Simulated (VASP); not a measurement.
# Mn2Ni5AsCl2 (an interface model) in VASP: single point with r2SCAN

Aim: the single point of Mn2Ni5AsCl2 (an interface model) with r2SCAN.

Program: VASP 6.6.1. These are calculated values, not measurements. Logs are shortened: lines on timing, memory, paths and dates and some standing lists are left out, and cuts for length are marked.

**1. The cell of the first run**

The cell holds layers of an interface, 10 atoms: a = 6.242 Å, b = 3.607 Å, c = 6.982 Å, α = 89.86°, β = 89.86°, γ = 90.38°.

**2. Single point, r2SCAN**

The input, POSCAR:

```
Mn2Ni5AsCl2
1.0
    6.2417650000     -0.0208910000      0.0078580000
   -0.0119880000      3.6070240000      0.0045110000
    0.0087810000      0.0087840000      6.9824820000
Mn Cl Ni As
2 2 5 1
Direct
    0.9613140000      0.8567110000      0.2915010000
    0.1298880000      0.3517320000      0.8817890000
    0.7963870000      0.3321700000      0.0877990000
    0.2976280000      0.8654190000      0.1125600000
    0.4073430000      0.8806450000      0.8625330000
    0.4037050000      0.3626760000      0.6164090000
    0.8460970000      0.8416280000      0.8529260000
    0.8497670000      0.3255200000      0.6023660000
    0.1350300000      0.8483170000      0.5973630000
    0.6174360000      0.8716590000      0.6052010000
```

The input, INCAR.step1:

```
SYSTEM = Mn2Ni5AsCl2
PREC = Accurate
ENCUT = 520
ISMEAR = -5
SIGMA = 0.0424
LREAL = .FALSE.
LASPH = .TRUE.
NELM = 100
LMAXMIX = 4
NBANDS = 58
GGA = PE
ALGO = Normal
EDIFF = 1E-4
LWAVE = .TRUE.
LCHARG = .FALSE.
```

The input, INCAR.step2:

```
SYSTEM = Mn2Ni5AsCl2
PREC = Accurate
ENCUT = 520
EDIFF = 1E-6
ISMEAR = 0
SIGMA = 0.0424
LREAL = .FALSE.
LASPH = .TRUE.
NELM = 100
ALGO = Normal
ISIF = 2
LWAVE = .FALSE.
LCHARG = .FALSE.
LMAXMIX = 4
METAGGA = R2SCAN
LMIXTAU = .TRUE.
LORBIT = 10
NBANDS = 58
ISTART = 1
```

The input, KPOINTS:

```
Automatic mesh
0
Gamma
  3 5 3
  0 0 0.5
```

Potentials or basis: VASP PAW PBE potentials, release 64 (Mn_pv, Cl, Ni, As).

On the command line:

```
$ cat potpaw_PBE.64/Mn_pv/POTCAR potpaw_PBE.64/Cl/POTCAR potpaw_PBE.64/Ni/POTCAR potpaw_PBE.64/As/POTCAR > POTCAR
$ cp INCAR.step1 INCAR
$ mpirun -np 1 vasp_std > vasp.out
$ cp INCAR.step2 INCAR
$ mpirun -np 1 vasp_std > vasp.out
```

OUTCAR:

```text
SYSTEM = Mn2Ni5AsCl2
   PREC = Accurate
   ENCUT = 520
   EDIFF = 1E-6
   ISMEAR = 0
   LREAL = .FALSE.
   LASPH = .TRUE.
   NELM = 100
   ISIF = 2
   METAGGA = R2SCAN
   LORBIT = 10
   ISTART = 1

 ion  position               nearest neighbor table
   1  0.961  0.857  0.292-   9 2.40   4 2.44   3 2.46   3 2.58   8 2.84   8 2.97
   2  0.130  0.352  0.882-   5 2.44   6 2.52   7 2.52   3 2.53   7 2.55   5 2.57   4 2.61   8 2.62
                             4 2.67   9 2.67   9 2.69
   3  0.796  0.332  0.088-   7 2.44   1 2.46   7 2.48   2 2.53   1 2.58
   4  0.298  0.865  0.113-   5 1.87   1 2.44   2 2.61   2 2.67
   5  0.407  0.881  0.863-   4 1.87  10 2.22   2 2.44   6 2.44   9 2.52   6 2.54   2 2.57   7 2.74

   6  0.404  0.363  0.616-  10 2.23  10 2.26   9 2.44   5 2.44   9 2.50   2 2.52   5 2.54   8 2.79

   7  0.846  0.842  0.853-  10 2.25   3 2.44   8 2.47   3 2.48   2 2.52   9 2.53   2 2.55   8 2.56
                             5 2.74
   8  0.850  0.326  0.602-  10 2.18  10 2.45   7 2.47   9 2.49   7 2.56   9 2.59   2 2.62   6 2.79
                             1 2.84   1 2.97
   9  0.135  0.848  0.597-   1 2.40   6 2.44   8 2.49   6 2.50   5 2.52   7 2.53   8 2.59   2 2.67
                             2 2.69
  10  0.617  0.872  0.605-   8 2.18   5 2.22   6 2.23   7 2.25   6 2.26   8 2.45

  LATTYP: Found a triclinic cell.
 ALAT       =     3.6070467418
 B/A-ratio  =     2.1810519542
 C/A-ratio  =     1.7304474696
 COS(alpha) =     0.0008278420
 COS(beta)  =     0.0066688263
 COS(gamma) =     0.4607171497

  Lattice vectors:

 A1 = (   0.0119880000,  -3.6070240000,  -0.0045110000)
 A2 = (   0.0032070000,  -3.6158080000,  -6.9869930000)
 A3 = (   6.2417650000,  -0.0208910000,   0.0078580000)

Analysis of symmetry for initial positions (statically):
=====================================================================
 Subroutine PRICEL returns:
 Original cell was already a primitive cell.

 Routine SETGRP: Setting up the symmetry group for a
 triclinic supercell.

 Subroutine GETGRP returns: Found  1 space group operations
 (whereof  1 operations were pure point group operations)
 out of a pool of  2 trial point group operations.

The static configuration has the point symmetry C_1 .

Analysis of symmetry for dynamics (positions and initial velocities):
=====================================================================
 Subroutine PRICEL returns:
 Original cell was already a primitive cell.

 Routine SETGRP: Setting up the symmetry group for a
 triclinic supercell.

 Subroutine GETGRP returns: Found  1 space group operations
 (whereof  1 operations were pure point group operations)
 out of a pool of  2 trial point group operations.

The dynamic configuration has the point symmetry C_1 .

 Subroutine INISYM returns: Found  1 space group operations
 (whereof  1 operations are pure point group operations),
 and found     1 'primitive' translations

----------------------------------------------------------------------------------------

                                     Primitive cell

  volume of cell :     157.2027

  direct lattice vectors                    reciprocal lattice vectors
     6.241765000 -0.020891000  0.007858000     0.160213132  0.000532724 -0.000202150
    -0.011988000  3.607024000  0.004511000     0.000928356  0.277240381 -0.000349937
     0.008781000  0.008784000  6.982482000    -0.000180902 -0.000179709  0.143216004

  length of vectors
     6.241804907  3.607046742  6.982493047     0.160214145  0.277242156  0.143216231

  position of ions in fractional coordinates (direct lattice)
     0.961314000  0.856711000  0.291501000
     0.129888000  0.351732000  0.881789000
     0.796387000  0.332170000  0.087799000
     0.297628000  0.865419000  0.112560000
     0.407343000  0.880645000  0.862533000
     0.403705000  0.362676000  0.616409000
     0.846097000  0.841628000  0.852926000
     0.849767000  0.325520000  0.602366000
     0.135030000  0.848317000  0.597363000
     0.617436000  0.871659000  0.605201000

  ion indices of the primitive-cell ions
   primitive index   ion index
                 1           1
[... 24 lines left out ...]

  Length of vectors
     0.053404715  0.055448431  0.047738744

  Shift w.r.t. Gamma in fractional coordinates (k-lattice)
     0.000000000  0.000000000  0.500000000

 Subroutine IBZKPT returns following result:
 ===========================================

 Found     23 irreducible k-points:

 Following reciprocal coordinates:
            Coordinates               Weight
  0.000000  0.000000  0.166667      2.000000
  0.333333  0.000000  0.166667      2.000000
 -0.333333 -0.000000  0.166667      2.000000
 -0.000000  0.200000  0.166667      2.000000
  0.333333  0.200000  0.166667      2.000000
 -0.333333  0.200000  0.166667      2.000000
[... 15 lines left out ...]
  0.333333  0.400000  0.500000      2.000000
 -0.333333  0.400000  0.500000      2.000000
   k-points           NKPTS =     23   k-points in BZ     NKDIM =     23   number of bands    NBANDS=     58
   number of dos      NEDOS =    301   number of ions     NIONS =     10
   total plane-waves  NPLWV =  72576
   dimension x,y,z NGX =    48 NGY =   28 NGZ =   54
   dimension x,y,z NGXF=    96 NGYF=   56 NGZF=  108
   ions per type =               2   2   5   1
   NGX,Y,Z   is equivalent  to a cutoff of  12.78, 12.90, 12.86 a.u.
   NGXF,Y,Z  is equivalent  to a cutoff of  25.57, 25.81, 25.71 a.u.
 SYSTEM =  Mn2Ni5AsCl2
   PREC   = accura    normal or accurate (medium, high low for compatibility)
   ISTART =      1    job   : 0-new  1-cont  2-samecut
   ICHARG =      0    charge: 1-file 2-atom 10-const
   ISPIN  =      1    spin polarized calculation?
   LNONCOLLINEAR =      F non collinear calculations
   LSORBIT =      F    spin-orbit coupling
   LASPH  =      T    aspherical Exc in radial PAW
   ENCUT  =  520.0 eV  38.22 Ry    6.18 a.u.  11.61  6.71 12.98*2*pi/ulx,y,z
   NELM   =    100;   NELMIN=  2; NELMDL=  0     # of ELM steps
   EDIFF  = 0.1E-05   stopping-criterion for ELM
   LREAL  =      F    real-space projection
   EDIFFG = 0.1E-04   stopping-criterion for IOM
   NSW    =      0    number of steps for IOM
   IBRION =     -1    ionic relax: 0-MD 1-quasi-New 2-CG
   NFREE  =      0    steps in history (QN), initial steepest desc. (CG)
   ISIF   =      2    stress and relaxation
   ISYM   =      2    0-nonsym 1-usesym 2-fastsym
   POTIM  = 0.5000    time-step for ionic-motion
   TEBEG  =    0.0;   TEEND  =   0.0 temperature during run
   PSTRESS=    0.0 pullay stress
   NELECT =      95.0000    total number of electrons
   NUPDOWN=      -1.0000    fix difference up-down
   EMIN   =  10.00;   EMAX   =-10.00  energy-range for DOS
   EFERMI =   0.00;   METHOD = LEGACY
   ISMEAR =     0;   SIGMA  =   0.04  broadening in eV -4-tet -1-fermi 0-gaus
   EFERMI_NEDOS =   21; number of points for ismear=-14 and -15
   IALGO  =     38    algorithm
   IMIX   =      4    mixing-type and parameters
     AMIX     =   0.40;   BMIX     =  1.00
     AMIX_MAG =   1.60;   BMIX_MAG =  1.00
  volume/ion in A,a.u.               =      15.72       106.09
  Fermi-wavevector in a.u.,A,eV,Ry     =   1.384085  2.615541 26.064552  1.915691
  Thomas-Fermi vector in A             =   2.508622
   LORBIT       =     10    0 simple, 1 ext, 2 COOP (PROOUT), +10 PAW based schemes
   METAGGA = R2SCAN    functional components
   LHFCALC =     F    Hartree Fock is set to
   AEXX    =    0.0000 exact exchange contribution
   IVDW    =     0    specifies the selected vdW correction
   LEPSILON=     F    determine dielectric tensor
   LRPA    =     F    only Hartree local field effects (RPA)
 non-spin polarized calculation
 Gauss-broadening in eV      SIGMA  =   0.04
  energy-cutoff  :      520.00
  volume of cell :      157.20
 maximum number of plane-waves:      4255
 NGX is ok and might be reduce to    48
   NGX = 23   NGY = 13   NGZ = 25

 number of electron      95.0000016 magnetization

 Free energy of the ion-electron system (eV)
  ---------------------------------------------------
  ext. energy  EPLUGINS =         0.00000000
  ---------------------------------------------------
  free energy    TOTEN  =      -111.02092433 eV

  energy without entropy =     -111.00413468  energy(sigma->0) =     -111.01252951

 E-fermi :   6.2464     XC(G=0): -11.6592

 val. band max:        6.2438123221   @ k =  -0.3333   0.4000   0.1667
 cond. band min:       6.2477782140   @ k =   0.0000   0.0000   0.5000
 fundamental gap:      0.0039658919
 Fermi energy:         6.2464432125

 k-point     1 :       0.0000    0.0000    0.1667
  band No.  band energies     occupation
      1     -43.5021      2.00000
      2     -43.4442      2.00000
      3     -43.4004      2.00000
      4     -43.2546      2.00000
      5     -43.0943      2.00000
      6     -43.0887      2.00000
[... 1392 lines left out ...]
     57       9.1177      0.00000
     58      10.3239      0.00000

------------------------ aborting loop because EDIFF is reached ----------------------------------------

  FORCE on cell =-STRESS in cart. coord.  units (eV):
  Direction    XX          YY          ZZ          XY          YZ          ZX
  --------------------------------------------------------------------------------------
  -------------------------------------------------------------------------------------
  Total       -4.8928280     -6.8790789      0.8047716      0.1611233     -0.8561305     -2.7359823
  in kB      -49.8666810    -70.1101360      8.2020637      1.6421350     -8.7255030    -27.8845604
  external PRESSURE =     -37.2582511 kB  Pullay stress =       0.0000000 kB

 VOLUME and BASIS-vectors are now :
 -----------------------------------------------------------------------------
  energy-cutoff  :      520.00
  volume of cell :      157.20
      direct lattice vectors                 reciprocal lattice vectors
     6.241765000 -0.020891000  0.007858000     0.160213132  0.000532724 -0.000202150
    -0.011988000  3.607024000  0.004511000     0.000928356  0.277240381 -0.000349937
     0.008781000  0.008784000  6.982482000    -0.000180902 -0.000179709  0.143216004

 POSITION                                       TOTAL-FORCE (eV/Angst)
 -----------------------------------------------------------------------------------
      5.99259      3.07265      2.04682         0.130891     -0.054122      0.534619
      0.81426      1.27374      6.15968        -0.338875      0.100946     -1.309287
      4.96765      1.18228      0.62081         0.807866      0.186897      0.778431
      1.84834      3.11636      0.79219        -2.372066     -0.195335      4.951747
      2.53956      3.17557      6.02979         0.823086     -0.237061     -4.023280
      2.52090      1.30516      4.30887        -0.867964      0.362875      0.311467
      5.27854      3.02559      5.96599         0.584264     -0.132034      0.439845
      5.30543      1.16170      4.21416         1.236012      1.299893     -0.485162
      0.83790      3.06233      4.17596        -0.351127      0.034491      0.465546
      3.84876      3.13651      4.23459         0.347912     -1.366549     -1.663925
 -----------------------------------------------------------------------------------
    total drift:                               -0.019125      0.010371     -0.024963

  FREE ENERGIE OF THE ION-ELECTRON SYSTEM (eV)
  ---------------------------------------------------
  free  energy   TOTEN  =      -111.0209243295 eV

  energy  without entropy=     -111.0041346841  energy(sigma->0) =     -111.01252951

 total charge

# of ion       s       p       d       tot
------------------------------------------
    1        0.224   6.130   5.128  11.483
    2        0.287   6.207   5.104  11.598
    3        1.610   3.488   0.000   5.098
    4        1.609   3.550   0.000   5.159
    5        0.539   0.626   8.602   9.768
    6        0.492   0.480   8.453   9.425
    7        0.442   0.413   8.497   9.353
    8        0.465   0.469   8.420   9.354
    9        0.480   0.406   8.345   9.231
   10        1.200   1.629   0.132   2.961
--------------------------------------------------
tot          7.348  23.399  52.682  83.429
```

It took 15 min on 1 thread of AMD EPYC 9R45 (Zen 5), shared host; peak memory 0.36 GiB.

Results:

- Free energy: -111.0209 eV
- Pressure: -3.7 GPa
- Largest force: 5.494 eV/Å
- Band gap on the k mesh: zero (an odd number of electrons rules out a gap without spin polarisation)
- Valence electrons inside the program's atomic spheres: Mn 11.48, 11.60; Cl 5.10, 5.16; Ni 9.77, 9.43, 9.35, 9.23 (each value once); As 2.96

Forces in eV/Å, atoms in the order of the input:
```
Mn   0.131 -0.054  0.535
Mn  -0.339  0.101 -1.309
Cl   0.808  0.187  0.778
Cl  -2.372 -0.195  4.952
Ni   0.823 -0.237 -4.023
Ni  -0.868  0.363  0.311
Ni   0.584 -0.132  0.440
Ni   1.236  1.300 -0.485
Ni  -0.351  0.034  0.466
As   0.348 -1.367 -1.664
```

Stress tensor (GPa, compression positive):
```
-4.99  0.16 -2.79
 0.16 -7.01 -0.87
-2.79 -0.87  0.82
```

Caveat: the PAW data sets were made with another functional, which shifts forces and pressure a little; an odd number of electrons without spin polarisation forces a metal; a magnetic or distorted state may lie lower; the run has no spin polarisation; tetrahedron occupations give inexact forces and stress in metals. Spin polarisation is off, so any magnetic state and its effect on volume and gap are missing.
